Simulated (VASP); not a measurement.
# Hf32SiO63 (a cell with a defect) in VASP: single point with PBEsol

Aim: the single point of Hf32SiO63 (a cell with a defect) with PBEsol.

Program: VASP 6.6.1. These are calculated values, not measurements. Logs are shortened: lines on timing, memory, paths and dates and some standing lists are left out, and cuts for length are marked.

## (1) The cell of the first run

The cell holds a defect, 96 atoms: a = 10.192 Å, b = 10.353 Å, c = 10.541 Å, α = 90.00°, β = 99.61°, γ = 90.00°.

## (2) Single point, PBEsol

Contents of INCAR:

```
ALGO = Normal
EDIFF = 1E-6
ENCUT = 520
GGA = PS
GGA_COMPAT = False
ISIF = 2
ISMEAR = -1
LASPH = True
LCHARG = True
LELF = True
LREAL = Auto
LVHAR = True
LWAVE = False
NBANDS = 405
NELECT = 704.0
NELM = 120
PREC = Accurate
SIGMA = 0.05
```

Contents of KPOINTS:

```
k-points
0
Gamma
  1 1 1
```

Contents of POSCAR:

```
Hf32SiO63
1.0
   10.1920330000      0.0000000000     -0.0281220000
    0.0000000000     10.3530530000      0.0000000000
   -1.7306510000      0.0000000000     10.3982750000
Hf O Si
32 63 1
Direct
    0.1380450000      0.0192360000      0.1057610000
    0.1361040000      0.0243120000      0.6048420000
    0.1375300000      0.5194650000      0.1008570000
    0.1407060000      0.5299650000      0.6008800000
    0.6393300000      0.0188530000      0.1043000000
    0.6415550000      0.0237490000      0.6046360000
    0.6374750000      0.5198030000      0.1041020000
    0.6322140000      0.5225590000      0.6003960000
    0.3634770000      0.2668110000      0.1416830000
    0.3605670000      0.2732570000      0.6415560000
    0.3611760000      0.7690320000      0.1460140000
    0.3637860000      0.7993680000      0.6676810000
    0.8607420000      0.2708300000      0.1451400000
    0.8603710000      0.2756200000      0.6438520000
    0.8608140000      0.7705000000      0.1468360000
    0.8593100000      0.7704050000      0.6476980000
    0.3597350000      0.4633160000      0.3787960000
    0.3591230000      0.4807130000      0.8927700000
    0.3607760000      0.9714960000      0.3989080000
    0.3591070000      0.9829700000      0.9026010000
    0.8616840000      0.4774590000      0.3960950000
    0.8588590000      0.4781780000      0.8947480000
    0.8600570000      0.9770140000      0.3978200000
    0.8611040000      0.9800570000      0.8963060000
    0.1377970000      0.2249410000      0.3536000000
    0.1370780000      0.2305380000      0.8507140000
    0.1367290000      0.7295430000      0.3506470000
    0.1354400000      0.7281350000      0.8574210000
    0.6415100000      0.2248400000      0.3537670000
    0.6365740000      0.2285770000      0.8525870000
    0.6385780000      0.7257570000      0.3528320000
    0.6405690000      0.7265300000      0.8568800000
    0.0329390000      0.1647490000      0.1702420000
    0.0337530000      0.1729490000      0.6704350000
    0.0320930000      0.6654730000      0.1677120000
    0.0317780000      0.6701970000      0.6736220000
    0.5396980000      0.1691890000      0.1650420000
    0.5359230000      0.1670670000      0.6721570000
    0.5371390000      0.6710890000      0.1646590000
    0.5451080000      0.6754160000      0.6764080000
    0.4616310000      0.4197270000      0.0807130000
    0.4751120000      0.4013610000      0.5680010000
    0.4611020000      0.9249860000      0.0858200000
    0.4658690000      0.9283400000      0.5838110000
    0.9628620000      0.4152270000      0.0773740000
    0.9640350000      0.4174700000      0.5757860000
    0.9646240000      0.9181090000      0.0807410000
    0.9608960000      0.9212680000      0.5831800000
    0.4654270000      0.3154520000      0.3240040000
    0.4648390000      0.3335390000      0.8270090000
    0.4680770000      0.8298960000      0.3270280000
    0.4680320000      0.8298180000      0.8521260000
    0.9645360000      0.3320430000      0.3260890000
    0.9639180000      0.3339270000      0.8278670000
    0.9604390000      0.8332430000      0.3299340000
    0.9603880000      0.8310450000      0.8327330000
    0.0296340000      0.0862090000      0.4228760000
    0.0362090000      0.0821990000      0.9205620000
    0.0272570000      0.5856410000      0.4185880000
    0.0331110000      0.5803230000      0.9214210000
    0.5378260000      0.0773460000      0.4187690000
    0.5348780000      0.0815240000      0.9203970000
    0.5431080000      0.5683390000      0.4069170000
    0.5370360000      0.5772370000      0.9192570000
    0.2202300000      0.3696600000      0.2311690000
    0.2254890000      0.3812430000      0.7362920000
    0.2241260000      0.8759020000      0.2411850000
    0.2146330000      0.8876820000      0.7518430000
    0.7227690000      0.3769410000      0.2383390000
    0.7220970000      0.3811840000      0.7384070000
    0.7217510000      0.8777080000      0.2398960000
    0.7223420000      0.8820590000      0.7424490000
    0.2744120000      0.1284200000      0.0096100000
    0.2767130000      0.1307170000      0.5092690000
    0.2753260000      0.6288700000      0.0084090000
    0.7757690000      0.1288890000      0.0093060000
    0.7773240000      0.1294040000      0.5106400000
    0.7759040000      0.6279960000      0.0105500000
    0.7745470000      0.6285610000      0.5111790000
    0.2757570000      0.1151880000      0.2598040000
    0.2770060000      0.1237870000      0.7603370000
    0.2748920000      0.6126840000      0.2454030000
    0.2704190000      0.6245110000      0.7697180000
    0.7771870000      0.1178470000      0.2595390000
    0.7776890000      0.1231610000      0.7606260000
    0.7758980000      0.6196900000      0.2580870000
    0.7808060000      0.6206660000      0.7623200000
    0.2215710000      0.3663950000      0.4836980000
    0.2236320000      0.3702700000      0.9855800000
    0.2119070000      0.8893630000      0.4923250000
    0.2226440000      0.8698840000      0.9951250000
    0.7236370000      0.3681560000      0.4883210000
    0.7217840000      0.3702750000      0.9891190000
    0.7223630000      0.8692380000      0.4907910000
    0.7257990000      0.8711490000      0.9919070000
    0.3221400000      0.6427410000      0.5093190000
```

Potentials or basis: VASP PAW PBE potentials, release 64 (Hf_pv, O, Si).

The run is started by

```
$ cat potpaw_PBE.64/Hf_pv/POTCAR potpaw_PBE.64/O/POTCAR potpaw_PBE.64/Si/POTCAR > POTCAR
$ mpirun -np 1 vasp_gam > vasp.out
```

OUTCAR:

```text
EDIFF = 1E-6
   ENCUT = 520
   GGA = PS
   ISIF = 2
   ISMEAR = -1
   LASPH = True
   LREAL = Auto
   NELECT = 704.0
   NELM = 120
   PREC = Accurate

 ion  position               nearest neighbor table
   1  0.138  0.019  0.106-  33 2.03  47 2.03  67 2.14  58 2.15  73 2.17  91 2.20  80 2.20  24 3.31
                            25 3.37  20 3.38   9 3.42  11 3.43  26 3.46  19 3.55
   2  0.136  0.024  0.605-  34 2.04  48 2.06  90 2.06  57 2.14  68 2.15  74 2.18  81 2.24  12 3.28
                            23 3.30  26 3.36  25 3.37  10 3.43  19 3.45  20 3.58
   3  0.138  0.519  0.101-  35 2.05  45 2.06  60 2.11  82 2.12  65 2.15  75 2.16  89 2.23  22 3.30
                            28 3.35  27 3.42  18 3.42  11 3.43  17 3.44   9 3.46
   4  0.141  0.530  0.601-  36 2.05  46 2.12  59 2.15  66 2.18  83 2.26  88 2.33  96 2.51  21 3.32
                            27 3.35  28 3.40  10 3.46  18 3.52  17 3.56  12 3.59
   5  0.639  0.019  0.104-  37 2.02  43 2.04  71 2.12  62 2.15  76 2.17  95 2.21  84 2.22  20 3.28
                            29 3.38  15 3.40  30 3.43  24 3.43  13 3.43  23 3.54
   6  0.642  0.024  0.605-  44 2.02  38 2.03  72 2.13  77 2.13  61 2.14  85 2.22  94 2.24  19 3.33
                            29 3.37  30 3.37  23 3.40  14 3.41  16 3.42  24 3.52  12 3.81
   7  0.637  0.520  0.104-  39 2.03  41 2.05  64 2.13  69 2.13  78 2.16  86 2.22  93 2.23  18 3.33
                            32 3.38  31 3.38  13 3.42  15 3.43  22 3.44  21 3.54
   8  0.632  0.523  0.600-  42 2.02  40 2.04  63 2.14  79 2.16  70 2.16  92 2.28  87 2.32  31 3.36
                            17 3.37  96 3.38  32 3.42  14 3.43  16 3.44  21 3.47  22 3.58  10 3.86
   9  0.363  0.267  0.142-  41 2.03  37 2.04  49 2.09  73 2.10  65 2.15  89 2.26  80 2.28  17 3.23
                            29 3.33   1 3.42  18 3.43   3 3.46  25 3.49  26 3.54  20 3.87
  10  0.361  0.273  0.642-  42 2.01  38 2.08  74 2.11  66 2.15  50 2.16  88 2.22  81 2.25  30 3.31
                            17 3.40  18 3.41   2 3.43  26 3.45   4 3.46  25 3.51   8 3.86
  11  0.361  0.769  0.146-  39 2.04  43 2.06  51 2.13  75 2.13  67 2.16  82 2.19  91 2.21  31 3.30
                            20 3.39  19 3.39  27 3.42   3 3.43   1 3.43  28 3.52
  12  0.364  0.799  0.668-  44 1.99  52 2.08  68 2.09  40 2.24  96 2.32  83 2.38  90 2.39  20 3.13
                            32 3.26   2 3.28  19 3.34  28 3.39   4 3.59  27 3.80   6 3.81
  13  0.861  0.271  0.145-  45 2.02  33 2.05  53 2.12  76 2.13  69 2.15  93 2.23  84 2.24  25 3.31
                            22 3.40  21 3.40   7 3.42  29 3.42   5 3.43  30 3.55
  14  0.860  0.276  0.644-  46 2.01  34 2.04  54 2.13  77 2.14  70 2.15  92 2.19  85 2.25  26 3.30
                            21 3.35  22 3.38   6 3.41   8 3.43  30 3.46  29 3.51
  15  0.861  0.770  0.147-  35 2.04  47 2.05  55 2.13  78 2.14  71 2.16  95 2.21  86 2.21  27 3.27
                             5 3.40  23 3.40  24 3.42  31 3.42   7 3.43  32 3.51
  16  0.859  0.770  0.648-  36 2.02  48 2.05  79 2.14  56 2.14  72 2.18  87 2.20  94 2.23  28 3.30
                            23 3.39  24 3.40   6 3.42  32 3.42   8 3.44  31 3.55
  17  0.360  0.463  0.379-  49 2.01  63 2.14  65 2.16  82 2.17  88 2.18  42 2.23  96 2.38   9 3.23
[... 92 lines left out ...]
  94  0.722  0.869  0.491-  23 2.15  31 2.15  16 2.23   6 2.24
  95  0.726  0.871  0.992-  32 2.15  24 2.16   5 2.21  15 2.21
  96  0.322  0.643  0.509-  12 2.32  17 2.38  27 2.47   4 2.51   8 3.38

  LATTYP: Found a simple monoclinic cell.
 ALAT       =    10.1920717972
 B/A-ratio  =     1.0157947477
 C/A-ratio  =     1.0342659495
 COS(beta)  =    -0.1668990760

  Lattice vectors:

 A1 = (  10.1920330000,   0.0000000000,  -0.0281220000)
 A2 = (   0.0000000000,  10.3530530000,   0.0000000000)
 A3 = (  -1.7306510000,   0.0000000000,  10.3982750000)

Analysis of symmetry for initial positions (statically):
=====================================================================
 Subroutine PRICEL returns:
 Original cell was already a primitive cell.

 Routine SETGRP: Setting up the symmetry group for a
[... 269 lines left out ...]
   ISTART =      0    job   : 0-new  1-cont  2-samecut
   ICHARG =      2    charge: 1-file 2-atom 10-const
   ISPIN  =      1    spin polarized calculation?
   LNONCOLLINEAR =      F non collinear calculations
   LSORBIT =      F    spin-orbit coupling
   LASPH  =      T    aspherical Exc in radial PAW
   ENCUT  =  520.0 eV  38.22 Ry    6.18 a.u.  18.95 19.25 19.60*2*pi/ulx,y,z
   NELM   =    120;   NELMIN=  2; NELMDL= -5     # of ELM steps
   EDIFF  = 0.1E-05   stopping-criterion for ELM
   LREAL  =      T    real-space projection
   EDIFFG = 0.1E-04   stopping-criterion for IOM
   NSW    =      0    number of steps for IOM
   IBRION =     -1    ionic relax: 0-MD 1-quasi-New 2-CG
   NFREE  =      0    steps in history (QN), initial steepest desc. (CG)
   ISIF   =      2    stress and relaxation
   ISYM   =      2    0-nonsym 1-usesym 2-fastsym
   POTIM  = 0.5000    time-step for ionic-motion
   TEBEG  =    0.0;   TEEND  =   0.0 temperature during run
   PSTRESS=    0.0 pullay stress
   NELECT =     704.0000    total number of electrons
   NUPDOWN=      -1.0000    fix difference up-down
   EMIN   =  10.00;   EMAX   =-10.00  energy-range for DOS
   EFERMI =   0.00;   METHOD = LEGACY
   ISMEAR =    -1;   SIGMA  =   0.05  broadening in eV -4-tet -1-fermi 0-gaus
   EFERMI_NEDOS =   21; number of points for ismear=-14 and -15
   IALGO  =     38    algorithm
   IMIX   =      4    mixing-type and parameters
     AMIX     =   0.40;   BMIX     =  1.00
     AMIX_MAG =   1.60;   BMIX_MAG =  1.00
  volume/ion in A,a.u.               =      11.42        77.09
  Fermi-wavevector in a.u.,A,eV,Ry     =   1.412219  2.668707 27.134946  1.994362
  Thomas-Fermi vector in A             =   2.533990
   LORBIT       =      0    0 simple, 1 ext, 2 COOP (PROOUT), +10 PAW based schemes
   GGA     = PS    functional components
   LHFCALC =     F    Hartree Fock is set to
   AEXX    =    0.0000 exact exchange contribution
   IVDW    =     0    specifies the selected vdW correction
   LEPSILON=     F    determine dielectric tensor
   LRPA    =     F    only Hartree local field effects (RPA)
 non-spin polarized calculation
  energy-cutoff  :      520.00
  volume of cell :     1096.71
 maximum number of plane-waves:     14759
 NGX is ok and might be reduce to    80
   NGX = 37   NGY = 39   NGZ = 39

 number of electron     704.0000000 magnetization

 Free energy of the ion-electron system (eV)
  ---------------------------------------------------
  ext. energy  EPLUGINS =         0.00000000
  ---------------------------------------------------
  free energy    TOTEN  =      -995.31234343 eV

  energy without entropy =     -995.31228639  energy(sigma->0) =     -995.31231491

 E-fermi :   6.5306     XC(G=0): -11.7980

 val. band max:        5.9997698267   @ k =   0.0000   0.0000   0.0000
 cond. band min:       7.0618759504   @ k =   0.0000   0.0000   0.0000
 fundamental gap:      1.0621061236
 Fermi energy:         6.5306376218

 k-point     1 :       0.0000    0.0000    0.0000
  band No.  band energies     occupation
      1     -26.4501      2.00000
      2     -26.3983      2.00000
      3     -26.3938      2.00000
      4     -26.3912      2.00000
      5     -26.3801      2.00000
      6     -26.3623      2.00000
[... 356 lines left out ...]
    363       7.8970      0.00000
    364       7.9478      0.00000
 [bands above 364 left out]

------------------------ aborting loop because EDIFF is reached ----------------------------------------

  FORCE on cell =-STRESS in cart. coord.  units (eV):
  Direction    XX          YY          ZZ          XY          YZ          ZX
  --------------------------------------------------------------------------------------
  -------------------------------------------------------------------------------------
  Total       15.8847244     22.5682253     23.5093491     -4.8991262      9.8057478     -3.8121720
  in kB       23.2059418     32.9698463     34.3447309     -7.1571174     14.3251848     -5.5691896
  external PRESSURE =      30.1735063 kB  Pullay stress =       0.0000000 kB

 VOLUME and BASIS-vectors are now :
 -----------------------------------------------------------------------------
  energy-cutoff  :      520.00
  volume of cell :     1096.71
      direct lattice vectors                 reciprocal lattice vectors
    10.192033000  0.000000000 -0.028122000     0.098160931  0.000000000  0.016337548
     0.000000000 10.353053000  0.000000000     0.000000000  0.096589866  0.000000000
    -1.730651000  0.000000000 10.398275000     0.000265475  0.000000000  0.096213982

 POSITION                                       TOTAL-FORCE (eV/Angst)
 -----------------------------------------------------------------------------------
      1.22392      0.19915      1.09585        -0.062999      0.019720     -0.042018
      0.34041      0.25170      6.28549        -0.055177      0.026139     -0.095025
      1.22716      5.37805      1.04487        -0.065427      0.033411     -0.040818
      0.39417      5.48676      6.24416        -0.137955     -0.052065      0.014975
      6.33557      0.19519      1.06656        -0.042581      0.031333     -0.060974
      5.49234      0.24587      6.26913        -0.031988      0.012891     -0.066308
[... 88 lines left out ...]
      5.68072      9.01905     10.29371         0.028835      0.029969     -0.003441
      2.40181      6.65433      5.28698         0.042788     -0.024606     -0.011471
 -----------------------------------------------------------------------------------
    total drift:                                0.018148     -0.019535      0.025156

  FREE ENERGIE OF THE ION-ELECTRON SYSTEM (eV)
  ---------------------------------------------------
  free  energy   TOTEN  =      -995.3123434260 eV

  energy  without entropy=     -995.3122863875  energy(sigma->0) =     -995.31231491
```

Wall time 16 min (1 thread of Intel Xeon 6975P-C, shared host); peak memory 1.1 GiB.

What came out:

| Item | Value |
| --- | --- |
| Free energy | -995.3123 eV |
| Largest force | 0.221 eV/Å |

Forces in eV/Å, atoms in the order of the input:
```
Hf  -0.063  0.020 -0.042
Hf  -0.055  0.026 -0.095
Hf  -0.065  0.033 -0.041
Hf  -0.138 -0.052  0.015
Hf  -0.043  0.031 -0.061
Hf  -0.032  0.013 -0.066
Hf  -0.030  0.036 -0.073
Hf   0.038 -0.028 -0.090
Hf   0.038  0.009  0.071
Hf   0.044  0.017  0.058
Hf   0.010  0.032  0.068
Hf   0.107  0.065  0.182
Hf   0.053  0.010  0.076
Hf   0.065  0.048  0.038
Hf   0.027  0.012  0.081
Hf   0.042  0.027  0.057
Hf   0.058 -0.147  0.008
Hf   0.028 -0.032  0.062
Hf   0.058  0.026  0.027
Hf   0.041 -0.042  0.102
Hf   0.077 -0.066  0.119
Hf   0.065 -0.019  0.066
Hf   0.040 -0.045  0.032
Hf   0.048 -0.023  0.080
Hf  -0.071 -0.027 -0.068
Hf  -0.067 -0.010 -0.061
Hf  -0.130  0.054 -0.124
Hf  -0.050 -0.038 -0.041
Hf  -0.042 -0.042 -0.088
Hf  -0.037 -0.023 -0.075
Hf   0.002 -0.023 -0.106
Hf  -0.039 -0.013 -0.041
O    0.014  0.009  0.054
O    0.011  0.009  0.068
O    0.047 -0.037  0.004
O    0.013 -0.002  0.053
O    0.015 -0.002  0.051
O    0.020 -0.001  0.069
O    0.012 -0.018  0.060
O    0.006  0.001  0.066
O   -0.002 -0.010 -0.049
O   -0.027  0.048  0.000
O   -0.002 -0.026 -0.076
O   -0.013 -0.014 -0.051
O   -0.017 -0.001 -0.053
O   -0.054  0.020 -0.073
O    0.008  0.005 -0.067
O    0.006 -0.001 -0.046
O   -0.001  0.012 -0.079
O   -0.008 -0.005 -0.048
O   -0.014 -0.024 -0.026
O   -0.019  0.038 -0.083
O   -0.014 -0.017 -0.059
O   -0.010 -0.013 -0.055
O   -0.035  0.039 -0.046
O    0.000  0.004 -0.049
O    0.032 -0.005  0.051
O    0.006  0.002  0.050
O    0.000  0.029  0.027
O   -0.006  0.019  0.053
O    0.012 -0.003  0.074
O    0.005  0.013  0.062
O    0.028  0.068  0.080
O    0.008 -0.004  0.064
O    0.052  0.015  0.036
O    0.051 -0.003  0.001
O    0.027 -0.016  0.000
O    0.057  0.018 -0.029
O    0.037  0.015 -0.005
O    0.027 -0.003  0.008
O    0.023  0.011 -0.003
O    0.021  0.005 -0.009
O   -0.010 -0.019 -0.004
O   -0.060 -0.002  0.031
O    0.013  0.021 -0.008
O   -0.029 -0.013  0.012
O   -0.062  0.008  0.023
O   -0.028 -0.024 -0.007
O   -0.067  0.013  0.012
O   -0.031 -0.019 -0.010
O   -0.033 -0.005  0.003
O   -0.074 -0.019 -0.065
O   -0.088  0.021 -0.020
O   -0.036  0.005  0.011
O   -0.047 -0.001 -0.018
O   -0.037  0.011 -0.007
O   -0.032  0.010  0.007
O    0.065 -0.038 -0.046
O    0.047  0.002 -0.024
O    0.008  0.016  0.024
O    0.055  0.015  0.011
O    0.028 -0.010  0.011
O    0.025  0.004 -0.014
O    0.029  0.014  0.002
O    0.029  0.030 -0.003
Si   0.043 -0.025 -0.011
```

Levels at points of the mesh, in eV from the Fermi level:
| k point | band 348 | band 349 | band 350 | band 351 | band 352 | band 353 | band 354 | band 355 | band 356 | band 357 |
| --- | --- | --- | --- | --- | --- | --- | --- | --- | --- | --- |
| (0.00, 0.00, 0.00) | -3.55 | -3.44 | -1.16 | -0.94 | -0.53 | 0.53 | 0.79 | 0.88 | 0.91 | 0.98 |

Caveat: the k points lie up to 0.63 Å⁻¹ apart; the cell carries a net charge on a neutralising background, which shifts energy and pressure; the cell is charged against a uniform background, so pressure and absolute levels hang on convention; the PAW data sets were made with another functional, which shifts forces and pressure a little; spin-orbit coupling is left out, which moves the levels of the heavy elements.
